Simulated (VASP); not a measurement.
# Ba4Er (Pm-3m) in VASP: notebook

Ba4Er is run at these levels: PBE; tasks: relaxation of cell and atoms, single point.

Program: VASP 6.6.1. These are calculated values, not measurements. Logs are shortened: lines on timing, memory, paths and dates and some standing lists are left out, and cuts for length are marked.

### Step 1. The cell of the first run

The structure is cubic, space group Pm-3m (No. 221). The conventional cell has a = 5.875 Å, b = 5.875 Å, c = 5.875 Å, α = 90.00°, β = 90.00°, γ = 90.00°. Within 3.9 Å of Ba (site symmetry 4/mmm) lie 2 Er at 2.94 Å. Within 5.5 Å of Ba (site symmetry m-3m) lie 12 Ba at 4.15 Å and 8 Er at 5.09 Å. Er (site symmetry m-3m) has 6 Ba at 2.94 Å within 3.9 Å.

The cell was generated, and may not be a known phase.

### Step 2. Relaxation of cell and atoms, PBE

Contents of INCAR:

```
  PREC = Accurate
  ENCUT = 500
  EDIFF = 1E-7
  ISMEAR = 0
  SIGMA = 0.2
  LREAL = F
  LASPH = T
  NELM = 200
  ALGO = Normal
  ISIF = 3
  LWAVE = F
  LCHARG = F
  GGA = PE
  IBRION = 2
  NSW = 36
  EDIFFG = -0.08
  GGA_COMPAT = F
  NELMIN = 4
  LMAXMIX = 6
```

Contents of KPOINTS:

```
Automatic mesh
0
Gamma
  3 3 3
```

Contents of POSCAR:

```
Ba4Er
1.0
    5.8747858300      0.0000000000      0.0000000000
    0.0000000000      5.8747858300      0.0000000000
    0.0000000000      0.0000000000      5.8747858300
Ba Er
4 1
Direct
    0.5000000000      0.0000000000      0.0000000000
    0.0000000000      0.5000000000      0.0000000000
    0.0000000000      0.0000000000      0.5000000000
    0.5000000000      0.5000000000      0.5000000000
    0.0000000000      0.0000000000      0.0000000000
```

Potentials or basis: VASP PAW PBE potentials, release 64 (Ba_sv, Er_3), 4f in core.

Run with:

```sh
> cat potpaw_PBE.64/Ba_sv/POTCAR potpaw_PBE.64/Er_3/POTCAR > POTCAR
> mpirun -np 1 vasp_std > vasp.out
```

OUTCAR:

```text
PREC = Accurate
   ENCUT = 500
   EDIFF = 1E-7
   ISMEAR = 0
   LREAL = F
   LASPH = T
   NELM = 200
   ISIF = 3
   GGA = PE
   IBRION = 2
   NSW = 36
   EDIFFG = -0.08
   NELMIN = 4

 ion  position               nearest neighbor table
   1  0.500  0.000  0.000-   5 2.94   5 2.94   4 4.15   2 4.15   3 4.15   4 4.15   2 4.15   4 4.15
                             4 4.15   2 4.15   3 4.15   3 4.15   3 4.15   2 4.15
   2  0.000  0.500  0.000-   5 2.94   5 2.94   4 4.15   1 4.15   3 4.15   4 4.15   1 4.15   3 4.15
                             3 4.15   3 4.15   1 4.15   4 4.15   4 4.15   1 4.15
   3  0.000  0.000  0.500-   5 2.94   5 2.94   4 4.15   1 4.15   1 4.15   2 4.15   2 4.15   2 4.15
                             4 4.15   2 4.15   1 4.15   4 4.15   1 4.15   4 4.15
   4  0.500  0.500  0.500-   1 4.15   2 4.15   3 4.15   1 4.15   2 4.15   1 4.15   3 4.15   1 4.15
                             2 4.15   3 4.15   2 4.15   3 4.15
   5  0.000  0.000  0.000-   1 2.94   2 2.94   3 2.94   3 2.94   2 2.94   1 2.94

  LATTYP: Found a simple cubic cell.
 ALAT       =     5.8747858300

  Lattice vectors:

 A1 = (   5.8747858300,   0.0000000000,   0.0000000000)
 A2 = (   0.0000000000,   5.8747858300,   0.0000000000)
 A3 = (   0.0000000000,   0.0000000000,   5.8747858300)

Analysis of symmetry for initial positions (statically):
=====================================================================
 Subroutine PRICEL returns:
 Original cell was already a primitive cell.

 Routine SETGRP: Setting up the symmetry group for a
 simple cubic supercell.

 Subroutine GETGRP returns: Found 48 space group operations
 (whereof 48 operations were pure point group operations)
 out of a pool of 48 trial point group operations.

The static configuration has the point symmetry O_h .

Analysis of symmetry for dynamics (positions and initial velocities):
=====================================================================
 Subroutine PRICEL returns:
 Original cell was already a primitive cell.

 Routine SETGRP: Setting up the symmetry group for a
 simple cubic supercell.

 Subroutine GETGRP returns: Found 48 space group operations
 (whereof 48 operations were pure point group operations)
 out of a pool of 48 trial point group operations.

The dynamic configuration has the point symmetry O_h .

 Subroutine INISYM returns: Found 48 space group operations
 (whereof 48 operations are pure point group operations),
 and found     1 'primitive' translations

----------------------------------------------------------------------------------------

                                     Primitive cell

  volume of cell :     202.7571

  direct lattice vectors                    reciprocal lattice vectors
     5.874785830  0.000000000  0.000000000     0.170218971  0.000000000  0.000000000
     0.000000000  5.874785830  0.000000000     0.000000000  0.170218971  0.000000000
     0.000000000  0.000000000  5.874785830     0.000000000  0.000000000  0.170218971

  length of vectors
     5.874785830  5.874785830  5.874785830     0.170218971  0.170218971  0.170218971

  position of ions in fractional coordinates (direct lattice)
     0.500000000  0.000000000  0.000000000
     0.000000000  0.500000000  0.000000000
     0.000000000  0.000000000  0.500000000
     0.500000000  0.500000000  0.500000000
     0.000000000  0.000000000  0.000000000

  ion indices of the primitive-cell ions
   primitive index   ion index
                 1           1
                 2           2
                 3           3
                 4           4
                 5           5

----------------------------------------------------------------------------------------

 KPOINTS: Automatic mesh

Automatic generation of k-mesh.
 Grid dimensions read from file:
 generate k-points for:    3    3    3

 Generating k-lattice:

  Cartesian coordinates                     Fractional coordinates (reciprocal lattice)
     0.056739657  0.000000000  0.000000000     0.333333333  0.000000000  0.000000000
     0.000000000  0.056739657  0.000000000     0.000000000  0.333333333  0.000000000
     0.000000000  0.000000000  0.056739657     0.000000000  0.000000000  0.333333333

  Length of vectors
     0.056739657  0.056739657  0.056739657

  Shift w.r.t. Gamma in fractional coordinates (k-lattice)
     0.000000000  0.000000000  0.000000000

 Subroutine IBZKPT returns following result:
 ===========================================

 Found      4 irreducible k-points:

 Following reciprocal coordinates:
            Coordinates               Weight
  0.000000  0.000000  0.000000      1.000000
  0.333333  0.000000  0.000000      6.000000
  0.333333  0.333333  0.000000     12.000000
  0.333333  0.333333  0.333333      8.000000
   k-points           NKPTS =      4   k-points in BZ     NKDIM =      4   number of bands    NBANDS=     29
   number of dos      NEDOS =    301   number of ions     NIONS =      5
   total plane-waves  NPLWV = 110592
   dimension x,y,z NGX =    48 NGY =   48 NGZ =   48
   dimension x,y,z NGXF=    96 NGYF=   96 NGZF=   96
   ions per type =               4   1
   NGX,Y,Z   is equivalent  to a cutoff of  13.58, 13.58, 13.58 a.u.
   NGXF,Y,Z  is equivalent  to a cutoff of  27.17, 27.17, 27.17 a.u.
 SYSTEM =  unknown system
   PREC   = accura    normal or accurate (medium, high low for compatibility)
   ISTART =      0    job   : 0-new  1-cont  2-samecut
   ICHARG =      2    charge: 1-file 2-atom 10-const
   ISPIN  =      1    spin polarized calculation?
   LNONCOLLINEAR =      F non collinear calculations
   LSORBIT =      F    spin-orbit coupling
   LASPH  =      T    aspherical Exc in radial PAW
   ENCUT  =  500.0 eV  36.75 Ry    6.06 a.u.  10.71 10.71 10.71*2*pi/ulx,y,z
   NELM   =    200;   NELMIN=  4; NELMDL= -5     # of ELM steps
   EDIFF  = 0.1E-06   stopping-criterion for ELM
   LREAL  =      F    real-space projection
   EDIFFG = -.8E-01   stopping-criterion for IOM
   NSW    =     36    number of steps for IOM
   IBRION =      2    ionic relax: 0-MD 1-quasi-New 2-CG
   NFREE  =      1    steps in history (QN), initial steepest desc. (CG)
   ISIF   =      3    stress and relaxation
   ISYM   =      2    0-nonsym 1-usesym 2-fastsym
   POTIM  = 0.5000    time-step for ionic-motion
   TEBEG  =    0.0;   TEEND  =   0.0 temperature during run
   PSTRESS=    0.0 pullay stress
   NELECT =      49.0000    total number of electrons
   NUPDOWN=      -1.0000    fix difference up-down
   EMIN   =  10.00;   EMAX   =-10.00  energy-range for DOS
   EFERMI =   0.00;   METHOD = LEGACY
   ISMEAR =     0;   SIGMA  =   0.20  broadening in eV -4-tet -1-fermi 0-gaus
   EFERMI_NEDOS =   21; number of points for ismear=-14 and -15
   IALGO  =     38    algorithm
   IMIX   =      4    mixing-type and parameters
     AMIX     =   0.40;   BMIX     =  1.00
     AMIX_MAG =   1.60;   BMIX_MAG =  1.00
  volume/ion in A,a.u.               =      40.55       273.65
  Fermi-wavevector in a.u.,A,eV,Ry     =   1.019721  1.926994 14.147767  1.039832
  Thomas-Fermi vector in A             =   2.153251
   LORBIT       =      0    0 simple, 1 ext, 2 COOP (PROOUT), +10 PAW based schemes
   GGA     = PE    functional components
   LHFCALC =     F    Hartree Fock is set to
   AEXX    =    0.0000 exact exchange contribution
   IVDW    =     0    specifies the selected vdW correction
   LEPSILON=     F    determine dielectric tensor
   LRPA    =     F    only Hartree local field effects (RPA)
 conjugate gradient relaxation of ions
 non-spin polarized calculation
 Gauss-broadening in eV      SIGMA  =   0.20
  energy-cutoff  :      500.00
  volume of cell :      202.76
 maximum number of plane-waves:      5146
 NGX is ok and might be reduce to    48

--------------------------------------- Ionic step        1  -------------------------------------------

 number of electron      49.0000003 magnetization

 Free energy of the ion-electron system (eV)
  ---------------------------------------------------
  ext. energy  EPLUGINS =         0.00000000
  ---------------------------------------------------
  free energy    TOTEN  =        -8.16750009 eV

  energy without entropy =       -8.08369111  energy(sigma->0) =       -8.12559560

------------------------ aborting loop because EDIFF is reached ----------------------------------------

  FORCE on cell =-STRESS in cart. coord.  units (eV):
  Direction    XX          YY          ZZ          XY          YZ          ZX
  --------------------------------------------------------------------------------------
  -------------------------------------------------------------------------------------
  Total        8.8909512      8.8909512      8.8909512     -0.0000000      0.0000000     -0.0000000
  in kB       70.2558826     70.2558826     70.2558826     -0.0000000      0.0000000     -0.0000000
  external PRESSURE =      70.2558826 kB  Pullay stress =       0.0000000 kB
[... 102 lines left out ...]
  energy  without entropy=       -9.7560636185  energy(sigma->0) =       -9.83962508

--------------------------------------- Ionic step        4  -------------------------------------------

 number of electron      48.9999988 magnetization

 Free energy of the ion-electron system (eV)
  ---------------------------------------------------
  ext. energy  EPLUGINS =         0.00000000
  ---------------------------------------------------
  free energy    TOTEN  =        -9.95549912 eV

  energy without entropy =       -9.75742865  energy(sigma->0) =       -9.85646388

 E-fermi :   1.1531     XC(G=0):  -7.2354

 val. band max:        1.1276642608   @ k =   0.3333   0.3333   0.3333
 cond. band min:       1.2080545357   @ k =   0.3333   0.0000   0.0000
 fundamental gap:      0.0803902749
 Fermi energy:         1.1530825295

 k-point     1 :       0.0000    0.0000    0.0000
  band No.  band energies     occupation
      1     -28.3174      2.00000
      2     -27.2574      2.00000
      3     -27.2421      2.00000
      4     -27.2421      2.00000
      5     -24.0895      2.00000
      6     -24.0895      2.00000
[... 149 lines left out ...]
  FREE ENERGIE OF THE ION-ELECTRON SYSTEM (eV)
  ---------------------------------------------------
  free  energy   TOTEN  =        -9.9554991174 eV

  energy  without entropy=       -9.7574286496  energy(sigma->0) =       -9.85646388

 reached required accuracy - stopping structural energy minimisation
```

It took 2 min on 1 thread of AMD EPYC 9R45 (Zen 5), shared host; peak memory 0.3 GiB.

Results:

```
Free energy                           : -9.9555 eV
Relaxed volume                        : 63.21 Å³/atom
Relaxed cell                          : a = 6.811 Å, b = 6.811 Å, c = 6.811 Å, α = 90.00°, β = 90.00°, γ = 90.00°
Space group after relaxing (to 0.1 Å) : Pm-3m (No. 221)
Energy gained by relaxing             : 357.6 meV/atom
Ionic steps                           : 4
Pressure after relaxing               : 0.0 GPa
Band gap on the k mesh                : zero (an odd number of electrons rules out a gap without spin polarisation)
```

Step by step:
| step | energy change (eV) | largest force (eV/Å) | pressure (GPa) | volume (Å³) |
| --- | --- | --- | --- | --- |
| 1 | 0.0000 | 0.0000 | 7.03 | 202.76 |
| 2 | -1.4597 | 0.0000 | 2.05 | 259.54 |
| 3 | -1.7557 | 0.0000 | 0.54 | 298.06 |
| 4 | -1.7880 | 0.0000 | 0.05 | 316.03 |

Final structure:
```
Ba Er
1.0
     6.81149    0.00000    0.00000
     0.00000    6.81149    0.00000
     0.00000    0.00000    6.81149
Ba Er
4 1
Cartesian
  3.4057 0.0000 0.0000
  0.0000 3.4057 0.0000
  0.0000 0.0000 3.4057
  3.4057 3.4057 3.4057
  0.0000 0.0000 0.0000
```

Levels at points of the mesh, in eV from the Fermi level:
```csv
k point,band 21,band 22,band 23,band 24,band 25,band 26,band 27,band 28,band 29
"(0.00, 0.00, 0.00)",-1.04,-0.58,-0.58,-0.58,-0.30,-0.30,0.37,0.37,1.34
```

Caveat: the volume moved by over 15 % at a fixed basis, so the end points are rough; spin-orbit coupling is left out, which moves the levels of the heavy elements; the 4f electrons are frozen in the core, so they carry no moment and show no levels. Spin polarisation is off, so any magnetic state and its effect on volume and gap are missing.

### Step 3. Single point, PBE

This run uses another cell than the first one, of 61.55 Å³/atom.

Contents of INCAR:

```
SYSTEM = Ba4Er
PREC = Accurate
ENCUT = 500
EDIFF = 1E-6
ISMEAR = 0
SIGMA = 0.1
LREAL = .False.
LASPH = .True.
NELM = 200
ALGO = Normal
ISIF = 2
LWAVE = .False.
LCHARG = .False.
GGA = PE
NBANDS = 32
GGA_COMPAT = .False.
LMAXMIX = 6
```

Contents of KPOINTS:

```
Automatic mesh
0
Gamma
  6 6 6
  0 0 0
```

Contents of POSCAR:

```
Ba4Er
1.0
    6.7516663169      0.0000000000      0.0000000000
    0.0000000000      6.7516663169      0.0000000000
    0.0000000000      0.0000000000      6.7516663169
Ba Er
4 1
Direct
    0.0000000000      0.5000000000      0.5000000000
    0.5000000000      0.0000000000      0.5000000000
    0.5000000000      0.5000000000      0.0000000000
    0.0000000000      0.0000000000      0.0000000000
    0.5000000000      0.5000000000      0.5000000000
```

Potentials or basis: VASP PAW PBE potentials, release 64 (Ba_sv, Er_3), 4f in core.

Run with:

```sh
> cat potpaw_PBE.64/Ba_sv/POTCAR potpaw_PBE.64/Er_3/POTCAR > POTCAR
> mpirun -np 1 vasp_std > vasp.out
```

OUTCAR:

```text
SYSTEM = Ba4Er
   PREC = Accurate
   ENCUT = 500
   EDIFF = 1E-6
   ISMEAR = 0
   LREAL = .False.
   LASPH = .True.
   NELM = 200
   ISIF = 2
   GGA = PE

 ion  position               nearest neighbor table
   1  0.000  0.500  0.500-   5 3.38   5 3.38
   2  0.500  0.000  0.500-   5 3.38   5 3.38
   3  0.500  0.500  0.000-   5 3.38   5 3.38
   4  0.000  0.000  0.000-
   5  0.500  0.500  0.500-   1 3.38   2 3.38   3 3.38   3 3.38   2 3.38   1 3.38

[... 896 lines left out ...]
  --------------------------------------------------------------------------------------
  -------------------------------------------------------------------------------------
  Total        0.2171450      0.2171450      0.2171450     -0.0000000      0.0000000     -0.0000000
  in kB        1.1303880      1.1303880      1.1303880     -0.0000000      0.0000000     -0.0000000
  external PRESSURE =       1.1303880 kB  Pullay stress =       0.0000000 kB

 VOLUME and BASIS-vectors are now :
 -----------------------------------------------------------------------------
  energy-cutoff  :      500.00
  volume of cell :      307.77
      direct lattice vectors                 reciprocal lattice vectors
     6.751666317  0.000000000  0.000000000     0.148111585  0.000000000  0.000000000
     0.000000000  6.751666317  0.000000000     0.000000000  0.148111585  0.000000000
     0.000000000  0.000000000  6.751666317     0.000000000  0.000000000  0.148111585

 POSITION                                       TOTAL-FORCE (eV/Angst)
 -----------------------------------------------------------------------------------
      0.00000      3.37583      3.37583         0.000000      0.000000      0.000000
      3.37583      0.00000      3.37583         0.000000      0.000000      0.000000
      3.37583      3.37583      0.00000         0.000000      0.000000      0.000000
      0.00000      0.00000      0.00000         0.000000      0.000000      0.000000
      3.37583      3.37583      3.37583         0.000000      0.000000      0.000000
 -----------------------------------------------------------------------------------
    total drift:                                0.000000     -0.000000      0.000000

  FREE ENERGIE OF THE ION-ELECTRON SYSTEM (eV)
  ---------------------------------------------------
  free  energy   TOTEN  =        -9.8431604371 eV

  energy  without entropy=       -9.7830385028  energy(sigma->0) =       -9.81309947
```

OSZICAR:

```text
N       E                     dE             d eps       ncg     rms          rms(c)
DAV:   1     0.398019769004E+03    0.39802E+03   -0.19007E+04  1872   0.123E+03
DAV:   2     0.176645000839E+02   -0.38036E+03   -0.37107E+03  2464   0.321E+02
DAV:   3    -0.999739452475E+01   -0.27662E+02   -0.27022E+02  2128   0.853E+01
DAV:   4    -0.112849838549E+02   -0.12876E+01   -0.12505E+01  2240   0.126E+01
DAV:   5    -0.113699821244E+02   -0.84998E-01   -0.84239E-01  1528   0.290E+00    0.155E+01
DAV:   6    -0.101423591252E+02    0.12276E+01   -0.16456E+01  2168   0.111E+01    0.406E+00
DAV:   7    -0.986945501635E+01    0.27290E+00   -0.18395E+00  2040   0.450E+00    0.361E+00
DAV:   8    -0.986762516239E+01    0.18299E-02   -0.50837E-01  2120   0.370E+00    0.912E-01
DAV:   9    -0.984347830173E+01    0.24147E-01   -0.20807E-01  2112   0.164E+00    0.274E-01
DAV:  10    -0.984311911341E+01    0.35919E-03   -0.73326E-03  2008   0.355E-01    0.870E-02
DAV:  11    -0.984317865016E+01   -0.59537E-04   -0.14880E-03  2104   0.175E-01    0.369E-02
DAV:  12    -0.984315798263E+01    0.20668E-04   -0.21726E-04  2080   0.868E-02    0.326E-02
DAV:  13    -0.984316113567E+01   -0.31530E-05   -0.47019E-05  2072   0.359E-02    0.525E-03
DAV:  14    -0.984316043712E+01    0.69855E-06   -0.69051E-06  1688   0.124E-02
   1 F= -.98431604E+01 E0= -.98130995E+01  d E =-.601219E-01
```

stdout:

```text
POSCAR found type information on POSCAR BaEr
 POSCAR found :  2 types and       5 ions
 scaLAPACK will be used
 LDA part: xc-table for (Slater+PW92), standard interpolation
 POSCAR, INCAR and KPOINTS ok, starting setup
 FFT: planning ... GRIDC
 FFT: planning ... GRID_SOFT
 FFT: planning ... GRID
 WAVECAR not read
 entering main loop
```

Run time: 3.2 min. Hardware: 1 thread of Intel Xeon Platinum 8259CL at 2.50GHz (Skylake/Cascade Lake), shared host; peak memory 0.44 GiB.

Results:

```yaml
Free_energy: -9.8432 eV
Pressure: 0.1 GPa
Band_gap_on_the_k_mesh: zero (an odd number of electrons rules out a gap without spin polarisation)
```

Levels at points of the mesh, in eV from the Fermi level:
```csv
k point,band 23,band 24,band 25,band 26,band 27,band 28
"(0.00, 0.00, 0.00)",-0.62,-0.62,-0.32,-0.32,0.37,0.37
"(0.50, 0.00, 0.00)",-0.04,-0.04,-0.01,0.26,0.33,0.72
"(0.50, 0.50, 0.00)",-0.51,-0.01,-0.01,0.61,0.77,1.08
"(0.50, 0.50, 0.50)",-0.53,-0.14,0.49,0.49,0.49,1.59
```

Caveat: spin-orbit coupling is left out, which moves the levels of the heavy elements; the 4f electrons are frozen in the core, so they carry no moment and show no levels.

The gap in the log of VASP goes by the Fermi energy; the results here count the filled bands.